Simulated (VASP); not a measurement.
# W (R-3m) in VASP: notebook

W is run at these levels: LDA; tasks: single point.

Everything below comes from runs of VASP 6.6.1. Logs are shortened: lines on timing, memory, paths and dates and some standing lists are left out, and cuts for length are marked.

## (1) The cell of the first run

The structure is trigonal, space group R-3m (No. 166). The conventional cell has a = 4.672 Å, b = 4.672 Å, c = 2.671 Å, α = 90.00°, β = 90.00°, γ = 120.00°. Within 3.5 Å of W (site symmetry -3m) lie 14 W at 2.67 to 3.23 Å.

## (2) Single point, LDA

File INCAR:

```
PREC     = Accurate       # precision mode
ENCUT    = 520            # plane-wave cutoff, eV
EDIFF    = 1E-6           # SCF threshold, eV
ISMEAR   = 0              # smearing method
SIGMA    = 0.15           # smearing width, eV
LREAL    = False          # projectors in reciprocal space
LASPH    = True           # aspherical terms in the spheres
NELM     = 100            # most SCF steps
ALGO     = Fast           # electronic algorithm
ISIF     = 2              # what is computed and relaxed
LWAVE    = False          # write WAVECAR
LCHARG   = True           # write CHGCAR
GGA      = CA             # functional
LELF     = True           # ELF
LVHAR    = True         
NBANDS   = 13             # bands
```

File KPOINTS:

```
regular mesh
0
Gamma
  20 20 20
```

File POSCAR:

```
W
1.0
   -1.6883496174      1.6151203733      1.6151203733
    1.6151203733     -1.6883496174      1.6151203733
    1.6151203733      1.6151203733     -1.6883496174
W
1
Direct
    0.0000000000      0.0000000000      0.0000000000
```

Potentials or basis: VASP PAW LDA potentials, release 64 (W_sv).

Launch:

```bash
$ cat potpaw_LDA.64/W_sv/POTCAR > POTCAR
$ mpirun -np 1 vasp_std > vasp.out
```

OUTCAR:

```text
PREC = Accurate
   ENCUT = 520
   EDIFF = 1E-6
   ISMEAR = 0
   LREAL = False
   LASPH = True
   NELM = 100
   ISIF = 2
   GGA = CA

 ion  position               nearest neighbor table
   1  0.000  0.000  0.000-

  LATTYP: Found a trigonal (rhomboedric) cell.
 ALAT       =     2.8403788605
 COS(alpha) =    -0.3526585700

  Lattice vectors:

 A1 = (  -1.6883496174,   1.6151203733,   1.6151203733)
 A2 = (   1.6151203733,  -1.6883496174,   1.6151203733)
 A3 = (   1.6151203733,   1.6151203733,  -1.6883496174)

Analysis of symmetry for initial positions (statically):
=====================================================================
 Subroutine PRICEL returns:
 Original cell was already a primitive cell.

 Routine SETGRP: Setting up the symmetry group for a
 trigonal (rhombohedral) supercell.

 Subroutine GETGRP returns: Found 12 space group operations
 (whereof 12 operations were pure point group operations)
 out of a pool of 12 trial point group operations.

The static configuration has the point symmetry D_3d.

Analysis of symmetry for dynamics (positions and initial velocities):
=====================================================================
 Subroutine PRICEL returns:
 Original cell was already a primitive cell.

 Routine SETGRP: Setting up the symmetry group for a
 trigonal (rhombohedral) supercell.

 Subroutine GETGRP returns: Found 12 space group operations
 (whereof 12 operations were pure point group operations)
 out of a pool of 12 trial point group operations.

The dynamic configuration has the point symmetry D_3d.

 Subroutine INISYM returns: Found 12 space group operations
 (whereof 12 operations are pure point group operations),
 and found     1 'primitive' translations

----------------------------------------------------------------------------------------

                                     Primitive cell

  volume of cell :      16.8265

  direct lattice vectors                    reciprocal lattice vectors
    -1.688349617  1.615120373  1.615120373     0.014376742  0.317088740  0.317088740
     1.615120373 -1.688349617  1.615120373     0.317088740  0.014376742  0.317088740
     1.615120373  1.615120373 -1.688349617     0.317088740  0.317088740  0.014376742

  length of vectors
     2.840378860  2.840378860  2.840378860     0.448661596  0.448661596  0.448661596

  position of ions in fractional coordinates (direct lattice)
     0.000000000  0.000000000  0.000000000

[... 78 lines left out ...]
   NSW    =      0    number of steps for IOM
   IBRION =     -1    ionic relax: 0-MD 1-quasi-New 2-CG
   NFREE  =      0    steps in history (QN), initial steepest desc. (CG)
   ISIF   =      2    stress and relaxation
   ISYM   =      2    0-nonsym 1-usesym 2-fastsym
   POTIM  = 0.5000    time-step for ionic-motion
   TEBEG  =    0.0;   TEEND  =   0.0 temperature during run
   PSTRESS=    0.0 pullay stress
   NELECT =      14.0000    total number of electrons
   NUPDOWN=      -1.0000    fix difference up-down
   EMIN   =  10.00;   EMAX   =-10.00  energy-range for DOS
   EFERMI =   0.00;   METHOD = LEGACY
   ISMEAR =     0;   SIGMA  =   0.15  broadening in eV -4-tet -1-fermi 0-gaus
   EFERMI_NEDOS =   21; number of points for ismear=-14 and -15
   IALGO  =     68    algorithm
   IMIX   =      4    mixing-type and parameters
     AMIX     =   0.40;   BMIX     =  1.00
     AMIX_MAG =   1.60;   BMIX_MAG =  1.00
  volume/ion in A,a.u.               =      16.83       113.55
  Fermi-wavevector in a.u.,A,eV,Ry     =   1.539759  2.909722 32.257470  2.370857
  Thomas-Fermi vector in A             =   2.645942
   LORBIT       =      0    0 simple, 1 ext, 2 COOP (PROOUT), +10 PAW based schemes
   GGA     = CA    functional components
   LHFCALC =     F    Hartree Fock is set to
   AEXX    =    0.0000 exact exchange contribution
   IVDW    =     0    specifies the selected vdW correction
   LEPSILON=     F    determine dielectric tensor
   LRPA    =     F    only Hartree local field effects (RPA)
 non-spin polarized calculation
 RMM-DIIS sequential band-by-band and
 Gauss-broadening in eV      SIGMA  =   0.15
  energy-cutoff  :      520.00
  volume of cell :       16.83
 maximum number of plane-waves:       468
 NGX is ok and might be reduce to    24

 number of electron      14.0000002 magnetization

 Free energy of the ion-electron system (eV)
  ---------------------------------------------------
  ext. energy  EPLUGINS =         0.00000000
  ---------------------------------------------------
  free energy    TOTEN  =       -13.96578414 eV

  energy without entropy =      -13.96108549  energy(sigma->0) =      -13.96343482

 E-fermi :  10.4912     XC(G=0): -13.4927

 val. band max:       10.4890363712   @ k =   0.5000   0.4500   0.0500
 cond. band min:      10.4959413929   @ k =  -0.1500   0.2000   0.1000
 fundamental gap:      0.0069050217
 Fermi energy:        10.4911753191

 k-point     1 :       0.0000    0.0000    0.0000
  band No.  band energies     occupation
      1     -63.3657      2.00000
      2     -27.3196      2.00000
      3     -27.3196      2.00000
      4     -27.0953      2.00000
      5       1.2529      2.00000
      6       8.5404      2.00000
      7       9.5629      2.00000
      8       9.5629      2.00000
      9      12.6572      0.00000
     10      12.6572      0.00000
     11      24.1209      0.00000
     12      25.3250      0.00000
     13      25.3250      0.00000
[... 354 lines left out ...]
  band No.  band energies     occupation
      1     -63.2717      2.00000
      2     -28.0507      2.00000
      3     -27.5666      2.00000
      4     -27.3161      2.00000
      5       4.5062      2.00000
      6       7.8046      2.00000
      7       9.1101      2.00000
      8      11.8626      0.00000
      9      12.7098      0.00000
     10      13.4310      0.00000
     11      23.5166      0.00000
     12      24.5410      0.00000
     13      30.0396      0.00000

 [... further k-points ...]
[... 5 lines left out ...]
  --------------------------------------------------------------------------------------
  -------------------------------------------------------------------------------------
  Total       -2.3233973     -2.3233973     -2.3233973      0.6461096      0.6461096      0.6461096
  in kB     -221.2277637   -221.2277637   -221.2277637     61.5208523     61.5208523     61.5208523
  external PRESSURE =    -221.2277637 kB  Pullay stress =       0.0000000 kB

 VOLUME and BASIS-vectors are now :
 -----------------------------------------------------------------------------
  energy-cutoff  :      520.00
  volume of cell :       16.83
      direct lattice vectors                 reciprocal lattice vectors
    -1.688349617  1.615120373  1.615120373     0.014376742  0.317088740  0.317088740
     1.615120373 -1.688349617  1.615120373     0.317088740  0.014376742  0.317088740
     1.615120373  1.615120373 -1.688349617     0.317088740  0.317088740  0.014376742

 POSITION                                       TOTAL-FORCE (eV/Angst)
 -----------------------------------------------------------------------------------
      0.00000      0.00000      0.00000         0.000000     -0.000000     -0.000000
 -----------------------------------------------------------------------------------
    total drift:                               -0.000000      0.000000      0.000000

  FREE ENERGIE OF THE ION-ELECTRON SYSTEM (eV)
  ---------------------------------------------------
  free  energy   TOTEN  =       -13.9657841396 eV

  energy  without entropy=      -13.9610854934  energy(sigma->0) =      -13.96343482
```

OSZICAR:

```text
N       E                     dE             d eps       ncg     rms          rms(c)
DAV:   1     0.844085754584E+02    0.84409E+02   -0.74914E+03 20395   0.121E+03
DAV:   2    -0.130175032435E+02   -0.97426E+02   -0.93748E+02 23001   0.316E+02
DAV:   3    -0.146911555536E+02   -0.16737E+01   -0.16683E+01 22156   0.400E+01
DAV:   4    -0.146983574756E+02   -0.72019E-02   -0.72018E-02 22666   0.291E+00
DAV:   5    -0.146984224239E+02   -0.64948E-04   -0.64949E-04 22396   0.261E-01    0.190E+01
RMM:   6    -0.141118833622E+02    0.58654E+00   -0.47625E-01 22145   0.608E+00    0.744E+00
RMM:   7    -0.139703764218E+02    0.14151E+00   -0.30286E-01 22250   0.478E+00    0.906E-01
RMM:   8    -0.139660094173E+02    0.43670E-02   -0.11621E-02 24964   0.117E+00    0.220E-01
RMM:   9    -0.139657856247E+02    0.22379E-03   -0.18013E-03 24421   0.488E-01    0.236E-02
RMM:  10    -0.139657851155E+02    0.50917E-06   -0.25546E-04 25851   0.192E-01    0.939E-03
RMM:  11    -0.139657834930E+02    0.16226E-05   -0.30848E-05 25787   0.677E-02    0.412E-03
RMM:  12    -0.139657841396E+02   -0.64668E-06   -0.82685E-06 22498   0.329E-02
   1 F= -.13965784E+02 E0= -.13963435E+02  d E =-.469865E-02
```

Run time: 1.8 min. Hardware: 1 thread of AMD EPYC 9R45 (Zen 5), shared host; peak memory 0.23 GiB.

What came out:

| Quantity | Value |
| --- | --- |
| Free energy | -13.9658 eV |
| Pressure | -22.1 GPa |
| Band gap on the k mesh | zero (bands 7 and 8 overlap by 5.22 eV) |

Caveat: the cell stands under tension; spin-orbit coupling is left out, which moves the levels of the heavy elements.

## (3) Single point, LDA

File INCAR:

```
SYSTEM = W
  PREC = Accurate
  ENCUT = 520
  EDIFF = 1E-6
  ISMEAR = 0
  SIGMA = 0.15
  LREAL = .FALSE.
  LASPH = .TRUE.
  NELM = 60
  ALGO = Fast
  ISIF = 2
  LWAVE = .FALSE.
  LCHARG = .FALSE.
  GGA = CA
  NBANDS = 13
```

File KPOINTS:

```
regular mesh
0
G
  20 20 20
  0 0 0
```

File POSCAR:

```
W
1.0
   -1.5418911292      1.6151203733      1.6151203733
    1.6151203733     -1.5418911292      1.6151203733
    1.6151203733      1.6151203733     -1.5418911292
W
1
Direct
    0.0000000000      0.0000000000      0.0000000000
```

Potentials or basis: VASP PAW LDA potentials, release 64 (W_sv).

Launch:

```bash
$ cat potpaw_LDA.64/W_sv/POTCAR > POTCAR
$ mpirun -np 1 vasp_std > vasp.out
```

It took 65 s on 1 thread of AMD EPYC 9R45 (Zen 5), shared host; peak memory 0.22 GiB.

The run converged. Its results:

- Free energy: -13.9746 eV
- Pressure: -22.3 GPa
- Band gap on the k mesh: zero (bands 7 and 8 overlap by 4.62 eV)

Stress tensor (GPa, compression positive):
```
-22.31  -4.33  -4.33
 -4.33 -22.31  -4.33
 -4.33  -4.33 -22.31
```

Levels at points of the mesh, in eV from the Fermi level:
```csv
k point,band 5,band 6,band 7,band 8,band 9,band 10
"(0.00, 0.00, 0.00)",-9.24,-1.64,-1.64,-0.47,2.12,2.12
"(0.50, 0.00, 0.00)",-5.95,-3.45,0.29,2.17,3.04,5.13
"(0.50, 0.50, 0.00)",-5.87,-3.29,0.98,1.70,2.45,5.88
"(0.50, 0.50, 0.50)",-5.42,-5.42,3.67,5.17,5.17,7.47
```

Caveat: the cell stands under tension; spin-orbit coupling is left out, which moves the levels of the heavy elements.
